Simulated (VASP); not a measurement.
# Ag (Pm-3n) in VASP: a series of runs

Ag is run at these levels: PBEsol; tasks: single point, relaxation of cell and atoms.

Everything below comes from runs of VASP 6.6.1. Logs are shortened: lines on timing, memory, paths and dates and some standing lists are left out, and cuts for length are marked.

## 1. The cell of the first run

Symmetry: Pm-3n, No. 223, cubic system. The conventional cell has a = 5.161 Å, b = 5.161 Å, c = 5.161 Å, α = 90.00°, β = 90.00°, γ = 90.00°. Within 3.8 Å of Ag (site symmetry m-3) lie 12 Ag at 2.88 Å. Ag (site symmetry -4m2) has 14 Ag at 2.58 to 3.16 Å within 3.4 Å.

## 2. Single point, PBEsol

Input file INCAR:

```
SYSTEM = Ag
PREC     = Accurate       ! precision mode
ENCUT    = 520            ! plane-wave cutoff, eV
EDIFF    = 1E-6           ! SCF threshold, eV
ISMEAR   = -1             ! smearing method
SIGMA    = 0.1            ! smearing width, eV
LREAL    = .FALSE.        ! projectors in reciprocal space
LASPH    = .TRUE.         ! aspherical terms in the spheres
NELM     = 60             ! most SCF steps
ALGO     = Normal         ! electronic algorithm
ISIF     = 2              ! what is computed and relaxed
LWAVE    = .FALSE.        ! write WAVECAR
LCHARG   = .FALSE.        ! write CHGCAR
GGA      = PS             ! functional
NBANDS   = 54             ! bands
```

Input file KPOINTS:

```
Automatic mesh
0
G
  5 5 5
  0 0 0
```

Input file POSCAR:

```
Ag
1.0
    5.1608129365      0.0000000000      0.0000000000
    0.0000000000      5.1608129365      0.0000000000
    0.0000000000      0.0000000000      5.1608129365
Ag
8
Direct
    0.0000000000      1.0000000000      0.0000000000
    0.5000000000      0.5000000000      0.5000000000
    0.2500000000      1.0000000000      0.5000000000
    0.7500000000      1.0000000000      0.5000000000
    0.5000000000      0.2500000000      1.0000000000
    0.5000000000      0.7500000000      1.0000000000
    1.0000000000      0.5000000000      0.2500000000
    1.0000000000      0.5000000000      0.7500000000
```

Potentials or basis: VASP PAW PBE potentials, release 64 (Ag).

The run is started by

```bash
$ cat potpaw_PBE.64/Ag/POTCAR > POTCAR
$ mpirun -np 1 vasp_std > vasp.out
```

OUTCAR:

```text
SYSTEM = Ag
   PREC = Accurate
   ENCUT = 520
   EDIFF = 1E-6
   ISMEAR = -1
   LREAL = .FALSE.
   LASPH = .TRUE.
   NELM = 60
   ISIF = 2
   GGA = PS

 ion  position               nearest neighbor table
   1  0.000  0.000  0.000-   3 2.88   4 2.88   5 2.88   6 2.88   7 2.88   8 2.88   3 2.88   4 2.88
                             7 2.88   8 2.88   5 2.88   6 2.88
   2  0.500  0.500  0.500-   3 2.88   4 2.88   5 2.88   6 2.88   7 2.88   8 2.88   5 2.88   6 2.88
                             3 2.88   4 2.88   7 2.88   8 2.88
   3  0.250  0.000  0.500-   4 2.58   4 2.58   1 2.88   1 2.88   2 2.88   2 2.88   8 3.16   5 3.16
                             5 3.16   6 3.16   6 3.16   7 3.16   8 3.16   7 3.16
   4  0.750  0.000  0.500-   3 2.58   3 2.58   1 2.88   1 2.88   2 2.88   2 2.88   8 3.16   5 3.16
                             5 3.16   6 3.16   6 3.16   7 3.16   8 3.16   7 3.16
   5  0.500  0.250  0.000-   6 2.58   6 2.58   1 2.88   2 2.88   2 2.88   1 2.88   8 3.16   4 3.16
                             3 3.16   4 3.16   3 3.16   7 3.16   7 3.16   8 3.16
   6  0.500  0.750  0.000-   5 2.58   5 2.58   1 2.88   2 2.88   2 2.88   1 2.88   8 3.16   4 3.16
                             3 3.16   4 3.16   3 3.16   7 3.16   7 3.16   8 3.16
   7  0.000  0.500  0.250-   8 2.58   8 2.58   1 2.88   2 2.88   1 2.88   2 2.88   3 3.16   4 3.16
                             5 3.16   3 3.16   4 3.16   6 3.16   5 3.16   6 3.16
   8  0.000  0.500  0.750-   7 2.58   7 2.58   1 2.88   2 2.88   1 2.88   2 2.88   3 3.16   4 3.16
                             5 3.16   3 3.16   4 3.16   6 3.16   5 3.16   6 3.16

  LATTYP: Found a simple cubic cell.
 ALAT       =     5.1608129365

  Lattice vectors:

 A1 = (   5.1608129365,   0.0000000000,   0.0000000000)
 A2 = (   0.0000000000,   5.1608129365,   0.0000000000)
 A3 = (   0.0000000000,   0.0000000000,   5.1608129365)

Analysis of symmetry for initial positions (statically):
=====================================================================
 Subroutine PRICEL returns:
 Original cell was already a primitive cell.

 Routine SETGRP: Setting up the symmetry group for a
 simple cubic supercell.

 Subroutine GETGRP returns: Found 48 space group operations
 (whereof 24 operations were pure point group operations)
 out of a pool of 48 trial point group operations.

The static configuration has the point symmetry T_h .
 The point group associated with its full space group is O_h .

Analysis of symmetry for dynamics (positions and initial velocities):
=====================================================================
 Subroutine PRICEL returns:
 Original cell was already a primitive cell.

 Routine SETGRP: Setting up the symmetry group for a
 simple cubic supercell.

[... 111 lines left out ...]
   TEBEG  =    0.0;   TEEND  =   0.0 temperature during run
   PSTRESS=    0.0 pullay stress
   NELECT =      88.0000    total number of electrons
   NUPDOWN=      -1.0000    fix difference up-down
   EMIN   =  10.00;   EMAX   =-10.00  energy-range for DOS
   EFERMI =   0.00;   METHOD = LEGACY
   ISMEAR =    -1;   SIGMA  =   0.10  broadening in eV -4-tet -1-fermi 0-gaus
   EFERMI_NEDOS =   21; number of points for ismear=-14 and -15
   IALGO  =     38    algorithm
   IMIX   =      4    mixing-type and parameters
     AMIX     =   0.40;   BMIX     =  1.00
     AMIX_MAG =   1.60;   BMIX_MAG =  1.00
  volume/ion in A,a.u.               =      17.18       115.95
  Fermi-wavevector in a.u.,A,eV,Ry     =   1.410969  2.666346 27.086951  1.990835
  Thomas-Fermi vector in A             =   2.532869
   LORBIT       =      0    0 simple, 1 ext, 2 COOP (PROOUT), +10 PAW based schemes
   GGA     = PS    functional components
   LHFCALC =     F    Hartree Fock is set to
   AEXX    =    0.0000 exact exchange contribution
   IVDW    =     0    specifies the selected vdW correction
   LEPSILON=     F    determine dielectric tensor
   LRPA    =     F    only Hartree local field effects (RPA)
 non-spin polarized calculation
  energy-cutoff  :      520.00
  volume of cell :      137.45
 maximum number of plane-waves:      3743
 NGX is ok and might be reduce to    40

 number of electron      88.0000009 magnetization

 Free energy of the ion-electron system (eV)
  ---------------------------------------------------
  ext. energy  EPLUGINS =         0.00000000
  ---------------------------------------------------
  free energy    TOTEN  =       -25.66678088 eV

  energy without entropy =      -25.60157565  energy(sigma->0) =      -25.63417827

 E-fermi :   8.2958     XC(G=0): -12.3533

 val. band max:        8.1038042558   @ k =   0.0000   0.0000   0.0000
 cond. band min:       8.3629684071   @ k =   0.2000   0.0000   0.0000
 fundamental gap:      0.2591641512
 Fermi energy:         8.2958484680

 k-point     1 :       0.0000    0.0000    0.0000
  band No.  band energies     occupation
      1       0.3296      2.00000
      2       1.5364      2.00000
      3       1.5364      2.00000
      4       2.1052      2.00000
      5       2.2672      2.00000
      6       2.2672      2.00000
[... 559 lines left out ...]
     53      17.7170      0.00000
     54      17.8599      0.00000

------------------------ aborting loop because EDIFF is reached ----------------------------------------

  FORCE on cell =-STRESS in cart. coord.  units (eV):
  Direction    XX          YY          ZZ          XY          YZ          ZX
  --------------------------------------------------------------------------------------
  -------------------------------------------------------------------------------------
  Total       -0.2054202     -0.2054202     -0.2054202     -0.0000000      0.0000000      0.0000000
  in kB       -2.3944148     -2.3944148     -2.3944148     -0.0000000      0.0000000      0.0000000
  external PRESSURE =      -2.3944148 kB  Pullay stress =       0.0000000 kB

 VOLUME and BASIS-vectors are now :
 -----------------------------------------------------------------------------
  energy-cutoff  :      520.00
  volume of cell :      137.45
      direct lattice vectors                 reciprocal lattice vectors
     5.160812937  0.000000000  0.000000000     0.193767922  0.000000000  0.000000000
     0.000000000  5.160812937  0.000000000     0.000000000  0.193767922  0.000000000
     0.000000000  0.000000000  5.160812937     0.000000000  0.000000000  0.193767922

 POSITION                                       TOTAL-FORCE (eV/Angst)
 -----------------------------------------------------------------------------------
      0.00000      0.00000      0.00000         0.000000     -0.000000      0.000000
      2.58041      2.58041      2.58041         0.000000     -0.000000      0.000000
      1.29020      0.00000      2.58041        -0.000000      0.000000      0.000000
      3.87061      0.00000      2.58041         0.000000     -0.000000     -0.000000
      2.58041      1.29020      0.00000        -0.000000     -0.000000     -0.000000
      2.58041      3.87061      0.00000         0.000000      0.000000      0.000000
      0.00000      2.58041      1.29020         0.000000      0.000000      0.000000
      0.00000      2.58041      3.87061         0.000000      0.000000     -0.000000
 -----------------------------------------------------------------------------------
    total drift:                               -0.000000     -0.000000      0.000000

  FREE ENERGIE OF THE ION-ELECTRON SYSTEM (eV)
  ---------------------------------------------------
  free  energy   TOTEN  =       -25.6667808838 eV

  energy  without entropy=      -25.6015756491  energy(sigma->0) =      -25.63417827
```

OSZICAR:

```text
N       E                     dE             d eps       ncg     rms          rms(c)
DAV:   1     0.640367946319E+03    0.64037E+03   -0.45707E+04  1080   0.163E+03
DAV:   2    -0.956343295225E+01   -0.64993E+03   -0.62221E+03  1104   0.380E+02
DAV:   3    -0.281952705736E+02   -0.18632E+02   -0.18409E+02  1198   0.705E+01
DAV:   4    -0.283220226552E+02   -0.12675E+00   -0.12667E+00  1162   0.560E+00
DAV:   5    -0.283230518597E+02   -0.10292E-02   -0.10292E-02  1176   0.533E-01    0.162E+01
DAV:   6    -0.257730104905E+02    0.25500E+01   -0.88397E+00  1116   0.180E+01    0.984E+00
DAV:   7    -0.256959558815E+02    0.77055E-01   -0.12575E-01  1182   0.171E+00    0.543E+00
DAV:   8    -0.256667248236E+02    0.29231E-01   -0.56889E-03  1134   0.511E-01    0.228E-01
DAV:   9    -0.256667326988E+02   -0.78752E-05   -0.36297E-04  1194   0.224E-01    0.575E-02
DAV:  10    -0.256667733255E+02   -0.40627E-04   -0.41445E-05  1128   0.344E-02    0.328E-02
DAV:  11    -0.256667811272E+02   -0.78017E-05   -0.88584E-06  1176   0.243E-02    0.321E-03
DAV:  12    -0.256667808838E+02    0.24342E-06   -0.67621E-07   654   0.105E-02
   1 F= -.25666781E+02 E0= -.25634178E+02  d E =-.652052E-01
```

stdout:

```text
POSCAR found type information on POSCAR Ag
 POSCAR found :  1 types and       8 ions
 scaLAPACK will be used
 -----------------------------------------------------------------------------
|                                                                             |
|                                                                             |
|     You enforced a specific xc type in the INCAR file but a different       |
|     I HOPE YOU KNOW WHAT YOU ARE DOING!                                     |
|                                                                             |
 -----------------------------------------------------------------------------

 LDA part: xc-table for (Slater+PW92), standard interpolation
 POSCAR, INCAR and KPOINTS ok, starting setup
 FFT: planning ... GRIDC
 FFT: planning ... GRID_SOFT
 FFT: planning ... GRID
 WAVECAR not read
 entering main loop
```

It took 55 s on 1 thread of Intel Xeon Platinum 8488C (Sapphire Rapids), shared host; peak memory 0.26 GiB.

What came out:

* Free energy: -25.6668 eV
* Pressure: -0.2 GPa
* Band gap on the k mesh: zero (bands 44 and 45 overlap by 1.33 eV)

Caveat: the PAW data sets were made with another functional, which shifts forces and pressure a little.

## 3. Single point, PBEsol

Input file INCAR:

```
ALGO = Normal
EDIFF = 1E-6
ENCUT = 520
GGA = PS
ISIF = 2
ISMEAR = -1
LASPH = T
LCHARG = T
LELF = T
LREAL = F
LVHAR = T
LWAVE = F
NBANDS = 54
NELM = 80
PREC = Accurate
SIGMA = 0.1
```

Input file KPOINTS:

```
k-points
0
Gamma
  7 7 7
```

POSCAR is that of step 2.

Potentials or basis: VASP PAW PBE potentials, release 64 (Ag).

The run is started by

```bash
$ cat potpaw_PBE.64/Ag/POTCAR > POTCAR
$ mpirun -np 1 vasp_std > vasp.out
```

Run time: 2 min. Hardware: 1 thread of Intel Xeon Platinum 8488C (Sapphire Rapids), shared host; peak memory 0.29 GiB.

Results (log left out):

```yaml
Free_energy: -25.6468 eV
Pressure: -0.2 GPa
Band_gap_on_the_k_mesh: zero (bands 44 and 45 overlap by 1.66 eV)
```

Levels at points of the mesh, in eV from the Fermi level:
| k point | band 41 | band 42 | band 43 | band 44 | band 45 | band 46 | band 47 | band 48 |
| --- | --- | --- | --- | --- | --- | --- | --- | --- |
| (0.00, 0.00, 0.00) | -2.95 | -0.10 | -0.10 | -0.10 | 1.05 | 1.05 | 1.17 | 5.86 |

Caveat: the PAW data sets were made with another functional, which shifts forces and pressure a little.

## 4. Relaxation of cell and atoms, PBEsol

This run uses another cell than the first one, of 17.06 Å³/atom.

Input file INCAR:

```
SYSTEM = Ag
ALGO = Normal
EDIFF = 1E-7
EDIFFG = -0.01
ENCUT = 600
GGA = PS
IBRION = 2
ISIF = 3
ISMEAR = -1
LASPH = .TRUE.
LCHARG = .FALSE.
LREAL = .FALSE.
LWAVE = .FALSE.
NELM = 60
NSW = 80
PREC = Accurate
SIGMA = 0.1
```

Input file KPOINTS:

```
k-points
0
G
  5 5 5
  0 0 0
```

Input file POSCAR:

```
Ag
1.0
    5.1482893941      0.0000000000      0.0000000000
    0.0000000000      5.1482893941      0.0000000000
    0.0000000000      0.0000000000      5.1482893941
Ag
8
Direct
    0.0000000000      0.0000000000      0.0000000000
    0.5000000000      0.5000000000      0.5000000000
    0.2500000000      0.0000000000      0.5000000000
    0.7500000000      0.0000000000      0.5000000000
    0.5000000000      0.2500000000      0.0000000000
    0.5000000000      0.7500000000      0.0000000000
    0.0000000000      0.5000000000      0.2500000000
    0.0000000000      0.5000000000      0.7500000000
```

Potentials or basis: VASP PAW PBE potentials, release 64 (Ag).

The run is started by

```bash
$ cat potpaw_PBE.64/Ag/POTCAR > POTCAR
$ mpirun -np 1 vasp_std > vasp.out
```

OUTCAR:

```text
SYSTEM = Ag
   EDIFF = 1E-7
   EDIFFG = -0.01
   ENCUT = 600
   GGA = PS
   IBRION = 2
   ISIF = 3
   ISMEAR = -1
   LASPH = .TRUE.
   LREAL = .FALSE.
   NELM = 60
   NSW = 80
   PREC = Accurate

 ion  position               nearest neighbor table
   1  0.000  0.000  0.000-   3 2.88   4 2.88   5 2.88   6 2.88   7 2.88   8 2.88   3 2.88   4 2.88
                             7 2.88   8 2.88   5 2.88   6 2.88
   2  0.500  0.500  0.500-   3 2.88   4 2.88   5 2.88   6 2.88   7 2.88   8 2.88   5 2.88   6 2.88
                             3 2.88   4 2.88   7 2.88   8 2.88
   3  0.250  0.000  0.500-   4 2.57   4 2.57   1 2.88   1 2.88   2 2.88   2 2.88   8 3.15   5 3.15
                             5 3.15   6 3.15   6 3.15   7 3.15   8 3.15   7 3.15
   4  0.750  0.000  0.500-   3 2.57   3 2.57   1 2.88   1 2.88   2 2.88   2 2.88   8 3.15   5 3.15
                             5 3.15   6 3.15   6 3.15   7 3.15   8 3.15   7 3.15
[... 200 lines left out ...]
  Total        0.4728759      0.4728759      0.4728759     -0.0000000     -0.0000000     -0.0000000
  in kB        5.5522489      5.5522489      5.5522489     -0.0000000     -0.0000000     -0.0000000
  external PRESSURE =       5.5522489 kB  Pullay stress =       0.0000000 kB
[... 71 lines left out ...]
--------------------------------------- Ionic step        3  -------------------------------------------

 number of electron      88.0000027 magnetization

 Free energy of the ion-electron system (eV)
  ---------------------------------------------------
  ext. energy  EPLUGINS =         0.00000000
  ---------------------------------------------------
  free energy    TOTEN  =       -25.66705004 eV

  energy without entropy =      -25.60195579  energy(sigma->0) =      -25.63450292

 E-fermi :   8.3284     XC(G=0): -12.3672

 val. band max:        8.1353218649   @ k =   0.0000   0.0000   0.0000
 cond. band min:       8.3944807651   @ k =   0.2000   0.0000   0.0000
 fundamental gap:      0.2591589002
 Fermi energy:         8.3283798927

 k-point     1 :       0.0000    0.0000    0.0000
  band No.  band energies     occupation
      1       0.3447      2.00000
      2       1.5535      2.00000
      3       1.5535      2.00000
      4       2.1239      2.00000
      5       2.2858      2.00000
      6       2.2858      2.00000
[... 574 lines left out ...]
  FREE ENERGIE OF THE ION-ELECTRON SYSTEM (eV)
  ---------------------------------------------------
  free  energy   TOTEN  =       -25.6670500419 eV

  energy  without entropy=      -25.6019557932  energy(sigma->0) =      -25.63450292

 reached required accuracy - stopping structural energy minimisation
```

It took 2.7 min on 1 thread of Intel Xeon Platinum 8488C (Sapphire Rapids), shared host; peak memory 0.29 GiB.

What came out:

| Item | Value |
| --- | --- |
| Free energy | -25.6671 eV |
| Relaxed volume | 17.14 Å³/atom |
| Relaxed cell | a = 5.157 Å, b = 5.157 Å, c = 5.157 Å, α = 90.00°, β = 90.00°, γ = 90.00° |
| Space group after relaxing (to 0.1 Å) | Pm-3n (No. 223) |
| Energy gained by relaxing | 0.1 meV/atom |
| Ionic steps | 3 |
| Pressure after relaxing | 0.0 GPa |
| Band gap on the k mesh | zero (bands 44 and 45 overlap by 1.33 eV) |

The path:
```
step  energy change (eV)  largest force (eV/Å)  pressure (GPa)  volume (Å³)
   1              0.0000                0.0000            0.56       136.45
   2             -0.0006                0.0000           -0.40       137.63
   3             -0.0012                0.0000            0.00       137.13
```

Final structure:
```
Ag
1.0
     5.15681    0.00000    0.00000
     0.00000    5.15681    0.00000
     0.00000    0.00000    5.15681
Ag
8
Direct
  0.00000 0.00000 0.00000
  0.50000 0.50000 0.50000
  0.25000 0.00000 0.50000
  0.75000 0.00000 0.50000
  0.50000 0.25000 0.00000
  0.50000 0.75000 0.00000
  0.00000 0.50000 0.25000
  0.00000 0.50000 0.75000
```

Levels at points of the mesh, in eV from the Fermi level:
```tsv
k point	band 41	band 42	band 43	band 44	band 45	band 46	band 47	band 48
(0.00, 0.00, 0.00)	-3.05	-0.19	-0.19	-0.19	0.95	0.95	1.08	5.78
```

Caveat: the PAW data sets were made with another functional, which shifts forces and pressure a little.

## 5. Summary

```tsv
task	cell	k mesh	cutoff (eV)	gap on the mesh (eV)	pressure (GPa)
single point	a = 5.161 Å, 8 atoms	5 × 5 × 5	520	none	-0.2
single point	a = 5.161 Å, 8 atoms	7 × 7 × 7	520	none	-0.2
relaxation of cell and atoms	relaxed from a = 5.148 Å, 8 atoms	5 × 5 × 5	600	none	0.0
```

Alike in all rows: level PBEsol; potentials or basis VASP PAW PBE potentials, release 64 (Ag); no spin polarisation; smearing fermi-dirac 0.1 eV.

Caveats: the PAW data sets were made with another functional, which shifts forces and pressure a little.

Absolute energies hang on the potentials; compare differences alone.

The gap in the log of VASP goes by the Fermi energy; the results here count the filled bands.